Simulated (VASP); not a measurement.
# MnO2 (P-3m1) in VASP: further runs

MnO2 is run at these levels: r2SCAN-based global hybrid with 25 % exact exchange, r2SCAN, LDA; tasks: single point.

Program: VASP 6.6.1. These are calculated values, not measurements. Logs are shortened: lines on timing, memory, paths and dates and some standing lists are left out, and cuts for length are marked.

## (1) The cell of the first run

It takes space group P-3m1 (No. 164, trigonal). The conventional cell has a = 2.857 Å, b = 2.857 Å, c = 4.601 Å, α = 90.00°, β = 90.00°, γ = 120.00°. Within 2.5 Å of Mn (site symmetry -3m) lie 6 O at 1.90 Å. Within 2.6 Å of O (site symmetry 3m) lie 3 Mn at 1.90 Å and 3 O at 2.51 Å.

## (2) Single point, r2SCAN-based global hybrid with 25 % exact exchange, collinear spin, ferromagnetic start

Input file POSCAR:

```
MnO2
1.0
    2.8565781804      0.0000000000      0.0000000000
   -1.4282890902      2.4738692722      0.0000000000
    0.0000000000      0.0000000000      4.6013740589
Mn O
1 2
Direct
    0.0000000000      0.0000000000      0.5000000000
    0.3333333333      0.6666666667      0.7062925700
    0.6666666667      0.3333333333      0.2937074300
```

Input file INCAR.step1:

```
SYSTEM = MnO2
ALGO = Normal
EDIFF = 1E-5
ENCUT = 520
GGA = PE
ISIF = 2
ISMEAR = -1
ISPIN = 2
KPAR = 4
LASPH = .True.
LCHARG = .False.
LMAXMIX = 4
LORBIT = 11
LREAL = .False.
LWAVE = .True.
MAGMOM = 4 0 0
NBANDS = 24
NELM = 150
PREC = Accurate
SIGMA = 0.05
```

Input file INCAR.step2:

```
SYSTEM = MnO2
AEXX = 0.25
ALGO = Normal
EDIFF = 1E-6
ENCUT = 520
ISIF = 2
ISMEAR = -1
ISPIN = 2
ISTART = 1
KPAR = 4
LASPH = .True.
LCHARG = .False.
LHFCALC = .True.
LMAXMIX = 4
LMIXTAU = .True.
LORBIT = 11
LREAL = .False.
LWAVE = .False.
MAGMOM = 4 0 0
METAGGA = R2SCAN
NBANDS = 24
NELM = 150
PREC = Accurate
PRECFOCK = Normal
SIGMA = 0.05
```

Input file KPOINTS:

```
k-points
0
Gamma
  6 6 4
  0 0 0
```

Potentials or basis: VASP PAW PBE potentials, release 64 (Mn_pv, O).

On the command line:

```bash
cat potpaw_PBE.64/Mn_pv/POTCAR potpaw_PBE.64/O/POTCAR > POTCAR
cp INCAR.step1 INCAR
mpirun -np 4 vasp_std > vasp.out
cp INCAR.step2 INCAR
mpirun -np 4 vasp_std > vasp.out
```

OUTCAR:

```text
SYSTEM = MnO2
   AEXX = 0.25
   EDIFF = 1E-6
   ENCUT = 520
   ISIF = 2
   ISMEAR = -1
   ISPIN = 2
   ISTART = 1
   LASPH = .True.
   LHFCALC = .True.
   LORBIT = 11
   LREAL = .False.
   METAGGA = R2SCAN
   NELM = 150
   PREC = Accurate
   PRECFOCK = Normal

 ion  position               nearest neighbor table
   1  0.000  0.000  0.500-   2 1.90   3 1.90   3 1.90   2 1.90   3 1.90   2 1.90
   2  0.333  0.667  0.706-   1 1.90   1 1.90   1 1.90
   3  0.667  0.333  0.294-   1 1.90   1 1.90   1 1.90

  LATTYP: Found a hexagonal cell.
 ALAT       =     2.8565781804
 C/A-ratio  =     1.6107992739

  Lattice vectors:

 A1 = (   2.8565781804,   0.0000000000,   0.0000000000)
 A2 = (  -1.4282890902,   2.4738692722,   0.0000000000)
 A3 = (   0.0000000000,   0.0000000000,   4.6013740589)

Analysis of symmetry for initial positions (statically):
=====================================================================
 Subroutine PRICEL returns:
 Original cell was already a primitive cell.

 Routine SETGRP: Setting up the symmetry group for a
 hexagonal supercell.

 Subroutine GETGRP returns: Found 12 space group operations
 (whereof 12 operations were pure point group operations)
 out of a pool of 24 trial point group operations.

The static configuration has the point symmetry D_3d.

Analysis of symmetry for dynamics (positions and initial velocities):
=====================================================================
 Subroutine PRICEL returns:
 Original cell was already a primitive cell.

 Routine SETGRP: Setting up the symmetry group for a
 hexagonal supercell.

 Subroutine GETGRP returns: Found 12 space group operations
 (whereof 12 operations were pure point group operations)
 out of a pool of 24 trial point group operations.

The dynamic configuration has the point symmetry D_3d.

Analysis of structural, dynamic, and magnetic symmetry:
=====================================================================
 Subroutine PRICEL returns:
 Original cell was already a primitive cell.

 Routine SETGRP: Setting up the symmetry group for a
 hexagonal supercell.

 Subroutine GETGRP returns: Found 12 space group operations
 (whereof 12 operations were pure point group operations)
 out of a pool of 24 trial point group operations.

The overall configuration has the point symmetry D_3d.

 Subroutine INISYM returns: Found 12 space group operations
 (whereof 12 operations are pure point group operations),
 and found     1 'primitive' translations

----------------------------------------------------------------------------------------

                                     Primitive cell

  volume of cell :      32.5170

  direct lattice vectors                    reciprocal lattice vectors
     2.856578180  0.000000000  0.000000000     0.350069187  0.202112539  0.000000000
    -1.428289090  2.473869272  0.000000000     0.000000000  0.404225078  0.000000000
     0.000000000  0.000000000  4.601374059     0.000000000  0.000000000  0.217326387

  length of vectors
     2.856578180  2.856578180  4.601374059     0.404225078  0.404225078  0.217326387

  position of ions in fractional coordinates (direct lattice)
     0.000000000  0.000000000  0.500000000
     0.333333333  0.666666667  0.706292570
     0.666666667  0.333333333  0.293707430

  ion indices of the primitive-cell ions
   primitive index   ion index
                 1           1
                 2           2
                 3           3

----------------------------------------------------------------------------------------

 KPOINTS: k-points

Automatic generation of k-mesh.
 Grid dimensions read from file:
 generate k-points for:    6    6    4

 Generating k-lattice:

  Cartesian coordinates                     Fractional coordinates (reciprocal lattice)
     0.058344864  0.033685423  0.000000000     0.166666667  0.000000000  0.000000000
     0.000000000  0.067370846  0.000000000     0.000000000  0.166666667  0.000000000
     0.000000000  0.000000000  0.054331597     0.000000000  0.000000000  0.250000000

  Length of vectors
[... 43 lines left out ...]
   NKREDY  =     1    reduce k-point grid by
   NKREDZ  =     1    reduce k-point grid by
   AEXX    =    0.2500 exact exchange contribution
   HFSCREEN=    0.0000 screening length (either q_TF or 0.3 A-1)
   HFSCREENC=   0.0000 screening length for correlation (either q_TF or 0.3 A-1)
   ENCUTFOCK=  -1.0 apply spherical cutoff to Coloumb kernel
   IVDW    =     0    specifies the selected vdW correction
   LEPSILON=     F    determine dielectric tensor
   LRPA    =     F    only Hartree local field effects (RPA)
 spin polarized calculation
  energy-cutoff  :      520.00
  volume of cell :       32.52
 maximum number of plane-waves:       885
 NGX is ok and might be reduce to    24

 number of electron      24.9999998 magnetization       2.9999998

 Free energy of the ion-electron system (eV)
  ---------------------------------------------------
  ext. energy  EPLUGINS =         0.00000000
  ---------------------------------------------------
  free energy    TOTEN  =       -40.74355249 eV

  energy without entropy =      -40.74355249  energy(sigma->0) =      -40.74355249

 E-fermi :   1.9718     XC(G=0):  -8.9958

 val. band max:        0.8121092664   @ k =   0.1667   0.0000   0.0000
 cond. band min:       5.1193894157   @ k =   0.0000   0.3333   0.2500
 fundamental gap:      4.3072801493
 Fermi energy:         1.9717939335

 spin component 1

 k-point     1 :       0.0000    0.0000    0.0000
  band No.  band energies     occupation
      1     -54.8211      1.00000
      2     -54.7545      1.00000
      3     -54.7544      1.00000
      4     -20.3841      1.00000
      5     -17.8820      1.00000
      6      -6.2901      1.00000
[... 637 lines left out ...]
     23      25.9999      0.00000
     24      28.2322      0.00000
 Fermi energy:         1.9717939335

 spin component 2

 k-point     1 :       0.0000    0.0000    0.0000
  band No.  band energies     occupation
      1     -49.4245      1.00000
      2     -49.4244      1.00000
      3     -49.2096      1.00000
      4     -20.4785      1.00000
      5     -18.0369      1.00000
      6      -4.3622      1.00000
[... 637 lines left out ...]
     23      27.1328      0.00000
     24      29.3173      0.00000

------------------------ aborting loop because EDIFF is reached ----------------------------------------

  FORCE on cell =-STRESS in cart. coord.  units (eV):
  Direction    XX          YY          ZZ          XY          YZ          ZX
  --------------------------------------------------------------------------------------
  -------------------------------------------------------------------------------------
  Total       -0.9621535     -0.9621535     -0.8307222     -0.0000000     -0.0000000     -0.0000000
  in kB      -47.4072259    -47.4072259    -40.9313450     -0.0000000     -0.0000000     -0.0000000
  external PRESSURE =     -45.2485989 kB  Pullay stress =       0.0000000 kB

 VOLUME and BASIS-vectors are now :
 -----------------------------------------------------------------------------
  energy-cutoff  :      520.00
  volume of cell :       32.52
      direct lattice vectors                 reciprocal lattice vectors
     2.856578180  0.000000000  0.000000000     0.350069187  0.202112539  0.000000000
    -1.428289090  2.473869272  0.000000000     0.000000000  0.404225078  0.000000000
     0.000000000  0.000000000  4.601374059     0.000000000  0.000000000  0.217326387

 POSITION                                       TOTAL-FORCE (eV/Angst)
 -----------------------------------------------------------------------------------
      0.00000      0.00000      2.30069         0.000000      0.000000      0.000000
     -0.00000      1.64925      3.24992        -0.000000      0.000000     -0.480577
      1.42829      0.82462      1.35146         0.000000     -0.000000      0.480577
 -----------------------------------------------------------------------------------
    total drift:                                0.000000     -0.000000     -0.000000

  FREE ENERGIE OF THE ION-ELECTRON SYSTEM (eV)
  ---------------------------------------------------
  free  energy   TOTEN  =       -40.7435524866 eV

  energy  without entropy=      -40.7435524866  energy(sigma->0) =      -40.74355249

 total charge

# of ion       s       p       d       tot
------------------------------------------
    1        0.395   6.494   4.763  11.652
    2        1.587   3.475   0.000   5.062
    3        1.587   3.475   0.000   5.062
--------------------------------------------------
tot          3.569  13.444   4.763  21.777

 magnetization (x)

# of ion       s       p       d       tot
------------------------------------------
    1        0.034   0.045   3.025   3.104
    2        0.002  -0.067   0.000  -0.065
    3        0.002  -0.067   0.000  -0.065
--------------------------------------------------
tot          0.037  -0.089   3.025   2.973
```

Run time: 27 min. Hardware: 4 MPI ranks of AMD EPYC 7R13 (Zen 3), shared host; peak memory 0.19 GiB.

Results:

```
Free energy                                           : -40.7436 eV
Pressure                                              : -4.5 GPa
Largest force                                         : 0.481 eV/Å
Band gap on the k mesh                                : 4.31 eV (least direct gap 4.59 eV)
Net moment                                            : 3.00 μB per cell
Site moments                                          : Mn +3.10; O -0.07 μB
Valence electrons inside the program's atomic spheres : Mn 11.65; O 5.06
```

Forces on the atoms (eV/Å):
```
Mn   0.000  0.000  0.000
O    0.000  0.000 -0.481
O    0.000  0.000  0.481
```

Levels at points of the mesh, in eV from the valence-band top:
Spin up:
| k point | band 11 | band 12 | band 13 | band 14 | band 15 | band 16 | band 17 | band 18 |
| --- | --- | --- | --- | --- | --- | --- | --- | --- |
| (0.00, 0.00, 0.00) | -1.28 | -0.40 | -0.40 | -0.28 | 5.77 | 5.77 | 10.71 | 14.05 |
| (0.50, 0.00, 0.00) | -3.01 | -2.21 | -1.73 | -1.60 | 4.89 | 5.73 | 15.58 | 16.56 |
| (0.00, 0.00, 0.50) | -1.70 | -0.67 | -0.45 | -0.45 | 5.84 | 5.84 | 12.89 | 13.34 |
| (0.50, 0.00, 0.50) | -2.87 | -2.10 | -1.93 | -1.03 | 4.95 | 5.61 | 14.58 | 16.80 |
Spin down:
| k point | band 7 | band 8 | band 9 | band 10 | band 11 | band 12 | band 13 | band 14 | band 15 | band 16 |
| --- | --- | --- | --- | --- | --- | --- | --- | --- | --- | --- |
| (0.00, 0.00, 0.00) | -4.68 | -4.68 | -0.71 | -0.71 | -0.33 | 5.11 | 5.11 | 6.83 | 8.00 | 8.00 |
| (0.50, 0.00, 0.00) | -4.04 | -3.78 | -2.55 | -2.42 | -1.74 | 5.24 | 6.03 | 6.35 | 7.53 | 8.06 |
| (0.00, 0.00, 0.50) | -4.66 | -4.17 | -1.76 | -0.76 | -0.76 | 5.10 | 5.10 | 6.92 | 8.05 | 8.05 |
| (0.50, 0.00, 0.50) | -4.47 | -3.86 | -2.42 | -2.31 | -1.04 | 5.27 | 6.01 | 6.35 | 7.49 | 7.99 |

Caveat: the k points lie up to 0.42 Å⁻¹ apart; the PAW data sets were made with another functional, which shifts forces and pressure a little; a cell with one magnetic atom can't hold antiferromagnetic order, which such compounds often take.

## (3) Single point, r2SCAN, collinear spin, ferromagnetic start

This run uses another cell than the first one, of 11.49 Å³/atom.

Input file POSCAR:

```
MnO2
1.0
    2.9126037410      0.0000000000      0.0000000000
   -1.4563018705      2.5223888309      0.0000000000
    0.0000000000      0.0000000000      4.6916199912
Mn O
1 2
Direct
    0.0000000000      0.0000000000      0.5000000000
    0.3333333333      0.6666666667      0.7062925700
    0.6666666667      0.3333333333      0.2937074300
```

Input file INCAR.step1:

```
  PREC = Accurate
  ENCUT = 770
  ISMEAR = -1
  SIGMA = 0.05
  LREAL = F
  LASPH = T
  NELM = 200
  ISPIN = 2
  MAGMOM = 4 0 0
  LMAXMIX = 4
  NBANDS = 24
  GGA = PE
  ALGO = Normal
  EDIFF = 1E-5
  LWAVE = T
  LCHARG = F
  GGA_COMPAT = F
```

Input file INCAR.step2:

```
  PREC = Accurate
  ENCUT = 770
  EDIFF = 1E-6
  ISMEAR = -1
  SIGMA = 0.05
  LREAL = F
  LASPH = T
  NELM = 200
  ALGO = Normal
  ISIF = 2
  LWAVE = F
  LCHARG = F
  ISPIN = 2
  MAGMOM = 4 0 0
  LORBIT = 11
  LMAXMIX = 4
  METAGGA = R2SCAN
  LMIXTAU = T
  NBANDS = 24
  ISTART = 1
  GGA_COMPAT = F
```

Input file KPOINTS:

```
Automatic mesh
0
Gamma
  11 11 6
```

Potentials or basis: VASP PAW PBE potentials, release 64 (Mn_sv, O).

On the command line:

```bash
cat potpaw_PBE.64/Mn_sv/POTCAR potpaw_PBE.64/O/POTCAR > POTCAR
cp INCAR.step1 INCAR
mpirun -np 1 vasp_std > vasp.out
cp INCAR.step2 INCAR
mpirun -np 1 vasp_std > vasp.out
```

Run time: 6.7 min. Hardware: 1 thread of Intel Xeon 6975P-C (Granite Rapids), shared host; peak memory 0.34 GiB.

Results (log left out):

* Free energy: -32.6676 eV
* Pressure: -11.2 GPa
* Largest force: 0.863 eV/Å
* Band gap on the k mesh: 1.93 eV (least direct gap 2.18 eV)
* Net moment: 3.00 μB per cell
* Site moments: Mn +2.89; O -0.02 μB
* Valence electrons inside the program's atomic spheres: Mn 12.68; O 5.00

Forces in eV/Å, atoms in the order of the input:
```
Mn   0.000  0.000  0.000
O    0.000  0.000 -0.863
O    0.000  0.000  0.863
```

Stress tensor (GPa, compression positive):
```
-12.76   0.00   0.00
  0.00 -12.76   0.00
  0.00   0.00  -8.13
```

Levels at points of the mesh, in eV from the valence-band top:
Spin up:
```
           k point  band 13  band 14  band 15  band 16  band 17  band 18
(0.00, 0.00, 0.00)    -0.83    -0.55    -0.49     3.24     3.24     7.78
(0.00, 0.00, 0.50)    -0.87    -0.87    -0.13     3.28     3.28    10.00
```
Spin down:
```csv
k point,band 10,band 11,band 12,band 13,band 14,band 15
"(0.00, 0.00, 0.00)",-0.91,-0.91,-0.48,2.11,2.11,3.54
"(0.00, 0.00, 0.50)",-1.71,-0.95,-0.95,2.10,2.10,3.63
```

Caveat: the cell stands under tension; the PAW data sets were made with another functional, which shifts forces and pressure a little; a cell with one magnetic atom can't hold antiferromagnetic order, which such compounds often take. A k mesh can miss the band edges.

## (4) Single point, LDA, collinear spin, ferromagnetic start

This run uses another cell than the first one, of 11.27 Å³/atom.

Input file INCAR:

```
SYSTEM = MnO2
ALGO = Normal
EDIFF = 1E-6
ENCUT = 700
GGA_COMPAT = .FALSE.
ISIF = 2
ISMEAR = -1
ISPIN = 2
LASPH = .TRUE.
LCHARG = .TRUE.
LELF = .TRUE.
LMAXMIX = 4
LORBIT = 11
LREAL = .FALSE.
LVHAR = .TRUE.
LWAVE = .FALSE.
MAGMOM = 4 0 0
NBANDS = 24
NELM = 200
PREC = Accurate
SIGMA = 0.05
```

Input file KPOINTS:

```
k-points
0
G
  11 11 6
  0 0 0
```

Input file POSCAR:

```
MnO2
1.0
    2.8941690462      0.0000000000      0.0000000000
   -1.4470845231      2.5064239170      0.0000000000
    0.0000000000      0.0000000000      4.6619253983
Mn O
1 2
Direct
    0.0000000000      0.0000000000      0.5000000000
    0.3333333333      0.6666666667      0.7062925700
    0.6666666667      0.3333333333      0.2937074300
```

Potentials or basis: VASP PAW LDA potentials, release 64 (Mn_sv, O).

On the command line:

```bash
cat potpaw_LDA.64/Mn_sv/POTCAR potpaw_LDA.64/O/POTCAR > POTCAR
mpirun -np 1 vasp_std > vasp.out
```

Wall time 1.9 min (1 thread of AMD EPYC 9R45 (Zen 5), shared host); peak memory 0.24 GiB.

It converged, with:

```
Free energy                                           : -26.1796 eV
Pressure                                              : -15.6 GPa
Largest force                                         : 1.045 eV/Å
Band gap on the k mesh                                : 0.47 eV (least direct gap 0.51 eV)
Net moment                                            : 3.00 μB per cell
Site moments                                          : Mn +2.71; O +0.04 μB
Valence electrons inside the program's atomic spheres : Mn 12.76; O 4.94
```

Forces on the atoms (eV/Å):
```
Mn   0.000  0.000  0.000
O    0.000  0.000 -1.045
O    0.000  0.000  1.045
```

Stress tensor (GPa, compression positive):
```
-17.70   0.00   0.00
  0.00 -17.70   0.00
  0.00   0.00 -11.26
```

Levels at points of the mesh, in eV from the valence-band top:
Spin up:
| k point | band 11 | band 12 | band 13 | band 14 | band 15 | band 16 | band 17 | band 18 | band 19 | band 20 |
| --- | --- | --- | --- | --- | --- | --- | --- | --- | --- | --- |
| (0.00, 0.00, 0.00) | -2.25 | -1.53 | -1.53 | -1.25 | -0.33 | 2.56 | 2.56 | 6.55 | 9.84 | 14.01 |
| (0.00, 0.00, 0.50) | -2.25 | -2.25 | -1.57 | -1.57 | -0.05 | 2.60 | 2.60 | 8.61 | 8.83 | 13.04 |
Spin down:
| k point | band 9 | band 10 | band 11 | band 12 | band 13 | band 14 | band 15 | band 16 |
| --- | --- | --- | --- | --- | --- | --- | --- | --- |
| (0.00, 0.00, 0.00) | -4.96 | -1.41 | -1.41 | -1.08 | 0.48 | 0.48 | 2.02 | 3.93 |
| (0.00, 0.00, 0.50) | -4.57 | -2.40 | -1.46 | -1.46 | 0.47 | 0.47 | 2.15 | 3.98 |

Caveat: the stress differs along the axes, from -18 to -11 GPa; a cell with one magnetic atom can't hold antiferromagnetic order, which such compounds often take; forces of over 1 eV/Å act on the atoms, so gaps and moduli don't describe the material at rest. A k mesh can miss the band edges.

## (5) Summary

| level | potentials or basis | cell | k mesh | cutoff (eV) | grid for exact exchange (PRECFOCK) | share of exact exchange | gap on the mesh (eV) | pressure (GPa) | moment (μB) | largest force (eV/Å) |
| --- | --- | --- | --- | --- | --- | --- | --- | --- | --- | --- |
| r2SCAN-based global hybrid with 25 % exact exchange | VASP PAW PBE potentials, release 64 (Mn_pv, O) | a = 2.857, b = 2.857, c = 4.601 Å, angles 90.0, 90.0, 120.0°, 3 atoms | 6 × 6 × 4 | 520 | Normal | 0.25 | 4.31 | -4.5 | 3.00 | 0.48 |
| r2SCAN | VASP PAW PBE potentials, release 64 (Mn_sv, O) | a = 2.913, b = 2.913, c = 4.692 Å, angles 90.0, 90.0, 120.0°, 3 atoms | 11 × 11 × 6 | 770 | - | - | 1.93 | -11.2 | 3.00 | 0.86 |
| LDA | VASP PAW LDA potentials, release 64 (Mn_sv, O) | a = 2.894, b = 2.894, c = 4.662 Å, angles 90.0, 90.0, 120.0°, 3 atoms | 11 × 11 × 6 | 700 | - | - | 0.47 | -15.6 | 3.00 | 1.04 |

Alike in all rows: task single point; spin collinear, ferromagnetic start; smearing fermi-dirac 0.05 eV.

Caveats: some runs use coarse meshes; a cell with one magnetic atom can't hold antiferromagnetic order, which such compounds often take; the PAW data sets were made with another functional, which shifts forces and pressure a little (at least some runs); the cell stands under tension (at least some runs); the stress differs along the axes, from -18 to -11 GPa (at least some runs); forces of over 1 eV/Å act on the atoms, so gaps and moduli don't describe the material at rest (at least some runs).

Absolute energies hang on the potentials; compare differences alone.
